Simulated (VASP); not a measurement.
# BePd (Pm-3m) in VASP: relaxation of cell and atoms with LDA

Aim: the relaxation of cell and atoms of BePd with LDA.

Everything below comes from runs of VASP 6.6.1. Logs are shortened: lines on timing, memory, paths and dates and some standing lists are left out, and cuts for length are marked.

## Step 1: The cell of the first run

It takes space group Pm-3m (No. 221, cubic). Conventional cell: a = 2.813 Å, b = 2.813 Å, c = 2.813 Å, α = 90.00°, β = 90.00°, γ = 90.00°. Be (site symmetry m-3m) has 8 Pd at 2.44 Å and 6 Be at 2.81 Å within 3.2 Å. Pd (site symmetry m-3m) has 8 Be at 2.44 Å and 6 Pd at 2.81 Å within 3.2 Å.

## Step 2: Relaxation of cell and atoms, LDA

The input, INCAR:

```
SYSTEM = BePd
ALGO = Normal ; EDIFF = 1E-7
EDIFFG = -0.005 ; ENCUT = 600
GGA_COMPAT = .False. ; IBRION = 2
ISIF = 3 ; ISMEAR = -1
LASPH = .True. ; LCHARG = .False.
LREAL = .False. ; LWAVE = .False.
NELM = 120 ; NELMIN = 4
NSW = 70 ; PREC = Accurate
SIGMA = 0.05
```

The input, KPOINTS:

```
k-points
0
Gamma
  15 15 15
  0 0 0
```

The input, POSCAR:

```
BePd
1.0
    2.8130000000      0.0000000000      0.0000000000
    0.0000000000      2.8130000000      0.0000000000
    0.0000000000      0.0000000000      2.8130000000
Be Pd
1 1
Direct
    0.0000000000      0.0000000000      0.0000000000
    0.5000000000      0.5000000000      0.5000000000
```

Potentials or basis: VASP PAW LDA potentials, release 64 (Be, Pd).

Started as:

```sh
$ cat potpaw_LDA.64/Be/POTCAR potpaw_LDA.64/Pd/POTCAR > POTCAR
$ mpirun -np 1 vasp_std > vasp.out
```

OUTCAR:

```text
SYSTEM = BePd
   EDIFF = 1E-7
   EDIFFG = -0.005
   ENCUT = 600
   IBRION = 2
   ISIF = 3
   ISMEAR = -1
   LASPH = .True.
   LREAL = .False.
   NELM = 120
   NELMIN = 4
   NSW = 70
   PREC = Accurate

 ion  position               nearest neighbor table
   1  0.000  0.000  0.000-   2 2.44   2 2.44   2 2.44   2 2.44   2 2.44   2 2.44   2 2.44   2 2.44

   2  0.500  0.500  0.500-   1 2.44   1 2.44   1 2.44   1 2.44   1 2.44   1 2.44   1 2.44   1 2.44

  LATTYP: Found a simple cubic cell.
 ALAT       =     2.8130000000

  Lattice vectors:

 A1 = (   2.8130000000,   0.0000000000,   0.0000000000)
 A2 = (   0.0000000000,   2.8130000000,   0.0000000000)
 A3 = (   0.0000000000,   0.0000000000,   2.8130000000)

Analysis of symmetry for initial positions (statically):
=====================================================================
 Subroutine PRICEL returns:
 Original cell was already a primitive cell.

 Routine SETGRP: Setting up the symmetry group for a
 simple cubic supercell.

 Subroutine GETGRP returns: Found 48 space group operations
 (whereof 48 operations were pure point group operations)
 out of a pool of 48 trial point group operations.

The static configuration has the point symmetry O_h .

Analysis of symmetry for dynamics (positions and initial velocities):
=====================================================================
 Subroutine PRICEL returns:
 Original cell was already a primitive cell.

 Routine SETGRP: Setting up the symmetry group for a
 simple cubic supercell.

 Subroutine GETGRP returns: Found 48 space group operations
 (whereof 48 operations were pure point group operations)
 out of a pool of 48 trial point group operations.

The dynamic configuration has the point symmetry O_h .

 Subroutine INISYM returns: Found 48 space group operations
 (whereof 48 operations are pure point group operations),
 and found     1 'primitive' translations

----------------------------------------------------------------------------------------

                                     Primitive cell

  volume of cell :      22.2592

  direct lattice vectors                    reciprocal lattice vectors
     2.813000000  0.000000000  0.000000000     0.355492357  0.000000000  0.000000000
     0.000000000  2.813000000  0.000000000     0.000000000  0.355492357  0.000000000
     0.000000000  0.000000000  2.813000000     0.000000000  0.000000000  0.355492357

  length of vectors
     2.813000000  2.813000000  2.813000000     0.355492357  0.355492357  0.355492357

  position of ions in fractional coordinates (direct lattice)
     0.000000000  0.000000000  0.000000000
     0.500000000  0.500000000  0.500000000

  ion indices of the primitive-cell ions
   primitive index   ion index
                 1           1
                 2           2

----------------------------------------------------------------------------------------

 KPOINTS: k-points
[... 64 lines left out ...]
   LSORBIT =      F    spin-orbit coupling
   LASPH  =      T    aspherical Exc in radial PAW
   ENCUT  =  600.0 eV  44.10 Ry    6.64 a.u.   5.62  5.62  5.62*2*pi/ulx,y,z
   NELM   =    120;   NELMIN=  4; NELMDL= -5     # of ELM steps
   EDIFF  = 0.1E-06   stopping-criterion for ELM
   LREAL  =      F    real-space projection
   EDIFFG = -.5E-02   stopping-criterion for IOM
   NSW    =     70    number of steps for IOM
   IBRION =      2    ionic relax: 0-MD 1-quasi-New 2-CG
   NFREE  =      1    steps in history (QN), initial steepest desc. (CG)
   ISIF   =      3    stress and relaxation
   ISYM   =      2    0-nonsym 1-usesym 2-fastsym
   POTIM  = 0.5000    time-step for ionic-motion
   TEBEG  =    0.0;   TEEND  =   0.0 temperature during run
   PSTRESS=    0.0 pullay stress
   NELECT =      12.0000    total number of electrons
   NUPDOWN=      -1.0000    fix difference up-down
   EMIN   =  10.00;   EMAX   =-10.00  energy-range for DOS
   EFERMI =   0.00;   METHOD = LEGACY
   ISMEAR =    -1;   SIGMA  =   0.05  broadening in eV -4-tet -1-fermi 0-gaus
   EFERMI_NEDOS =   21; number of points for ismear=-14 and -15
   IALGO  =     38    algorithm
   IMIX   =      4    mixing-type and parameters
     AMIX     =   0.40;   BMIX     =  1.00
     AMIX_MAG =   1.60;   BMIX_MAG =  1.00
  volume/ion in A,a.u.               =      11.13        75.11
  Fermi-wavevector in a.u.,A,eV,Ry     =   1.332393  2.517857 24.154012  1.775270
  Thomas-Fermi vector in A             =   2.461331
   LORBIT       =      0    0 simple, 1 ext, 2 COOP (PROOUT), +10 PAW based schemes
   GGA     = CA    functional components
   LHFCALC =     F    Hartree Fock is set to
   AEXX    =    0.0000 exact exchange contribution
   IVDW    =     0    specifies the selected vdW correction
   LEPSILON=     F    determine dielectric tensor
   LRPA    =     F    only Hartree local field effects (RPA)
 conjugate gradient relaxation of ions
 non-spin polarized calculation
  energy-cutoff  :      600.00
  volume of cell :       22.26
 maximum number of plane-waves:       752
 NGX is ok and might be reduce to    24

--------------------------------------- Ionic step        1  -------------------------------------------

 number of electron      12.0000003 magnetization

 Free energy of the ion-electron system (eV)
  ---------------------------------------------------
  ext. energy  EPLUGINS =         0.00000000
  ---------------------------------------------------
  free energy    TOTEN  =       -11.93427737 eV

  energy without entropy =      -11.92610513  energy(sigma->0) =      -11.93019125

 E-fermi :   9.6942     XC(G=0): -12.5828

 val. band max:        9.6930044058   @ k =   0.4667   0.2667   0.0667
 cond. band min:       9.7114738569   @ k =   0.4667   0.1333   0.0000
 fundamental gap:      0.0184694511
 Fermi energy:         9.6942356543

 k-point     1 :       0.0000    0.0000    0.0000
  band No.  band energies     occupation
      1       0.0648      2.00000
      2       4.0832      2.00000
      3       4.0832      2.00000
      4       7.3646      2.00000
      5       7.3646      2.00000
      6       7.3646      2.00000
      7      14.9905      0.00000
      8      14.9905      0.00000
      9      14.9905      0.00000
     10      24.0957      0.00000
[... 370 lines left out ...]
--------------------------------------- Ionic step        3  -------------------------------------------

 number of electron      12.0000004 magnetization

 Free energy of the ion-electron system (eV)
  ---------------------------------------------------
  ext. energy  EPLUGINS =         0.00000000
  ---------------------------------------------------
  free energy    TOTEN  =       -11.95566716 eV

  energy without entropy =      -11.94811575  energy(sigma->0) =      -11.95189146

 E-fermi :  10.3196     XC(G=0): -12.7906

 val. band max:       10.2328555126   @ k =   0.4667   0.2667   0.0000
 cond. band min:      10.3197568602   @ k =   0.4667   0.2000   0.0000
 fundamental gap:      0.0869013476
 Fermi energy:        10.3195772107

 k-point     1 :       0.0000    0.0000    0.0000
  band No.  band energies     occupation
      1       0.3635      2.00000
      2       4.3867      2.00000
      3       4.3867      2.00000
      4       7.8868      2.00000
      5       7.8868      2.00000
      6       7.8868      2.00000
      7      15.6516      0.00000
      8      15.6516      0.00000
      9      15.6516      0.00000
     10      25.0092      0.00000
[... 328 lines left out ...]
  FREE ENERGIE OF THE ION-ELECTRON SYSTEM (eV)
  ---------------------------------------------------
  free  energy   TOTEN  =       -11.9556671636 eV

  energy  without entropy=      -11.9481157541  energy(sigma->0) =      -11.95189146

 reached required accuracy - stopping structural energy minimisation
```

OSZICAR:

```text
N       E                     dE             d eps       ncg     rms          rms(c)
DAV:   1     0.500430400228E+02    0.50043E+02   -0.70974E+03  2416   0.129E+03
[... 24 lines left out ...]
DAV:   2    -0.119742129260E+02    0.20538E+00   -0.19435E+00  2432   0.131E+01    0.107E+00
DAV:   3    -0.119569931949E+02    0.17220E-01   -0.91235E-02  2444   0.295E+00    0.507E-01
DAV:   4    -0.119556744627E+02    0.13187E-02   -0.47653E-03  2518   0.436E-01    0.300E-02
DAV:   5    -0.119556490798E+02    0.25383E-04   -0.15804E-04  2492   0.101E-01    0.424E-02
DAV:   6    -0.119556667844E+02   -0.17705E-04   -0.21824E-05  2544   0.434E-02    0.385E-03
DAV:   7    -0.119556671437E+02   -0.35933E-06   -0.40174E-07  3450   0.618E-03    0.141E-03
DAV:   8    -0.119556671636E+02   -0.19824E-07   -0.22946E-08  1288   0.956E-04
   3 F= -.11955667E+02 E0= -.11951891E+02  d E =-.213898E-01
```

CONTCAR:

```text
BePd
   1.00000000000000
     2.7757994992676136   -0.0000000000000000   -0.0000000000000000
    -0.0000000000000000    2.7757994992676136   -0.0000000000000000
     0.0000000000000000    0.0000000000000000    2.7757994992676136
  Be              Pd
     1     1
Direct
     0.0000000000000000    0.0000000000000000    0.0000000000000000
     0.5000000000000000    0.5000000000000000    0.5000000000000000

  0.00000000E+00  0.00000000E+00  0.00000000E+00
  0.00000000E+00  0.00000000E+00  0.00000000E+00
```

It used 28 s of CPU time on 1 thread of Intel(R) Xeon(R) Processor (Emerald Rapids), on a shared host.

What came out:

```
Free energy                           : -11.9557 eV
Relaxed volume                        : 10.69 Å³/atom
Relaxed cell                          : a = 2.776 Å, b = 2.776 Å, c = 2.776 Å, α = 90.00°, β = 90.00°, γ = 90.00°
Space group after relaxing (to 0.1 Å) : Pm-3m (No. 221)
Energy gained by relaxing             : 10.7 meV/atom
Ionic steps                           : 3
Pressure after relaxing               : 0.0 GPa
Band gap on the k mesh                : zero (bands 6 and 7 overlap by 5.67 eV)
```

The path:
```tsv
step	energy change (eV)	largest force (eV/Å)	pressure (GPa)	volume (Å³)
1	0.0000	0.0000	-7.53	22.26
2	-0.0025	0.0000	8.17	20.62
3	-0.0214	0.0000	-0.05	21.39
```

Final structure:
```
Be Pd
1.0
     2.77580    0.00000    0.00000
     0.00000    2.77580    0.00000
     0.00000    0.00000    2.77580
Be Pd
1 1
Cartesian
  0.0000 0.0000 0.0000
  1.3879 1.3879 1.3879
```

LDA usually gives volumes a few per cent too small. Zero-point motion and thermal expansion aren't in these numbers.

The gap in the log of VASP goes by the Fermi energy; the results here count the filled bands.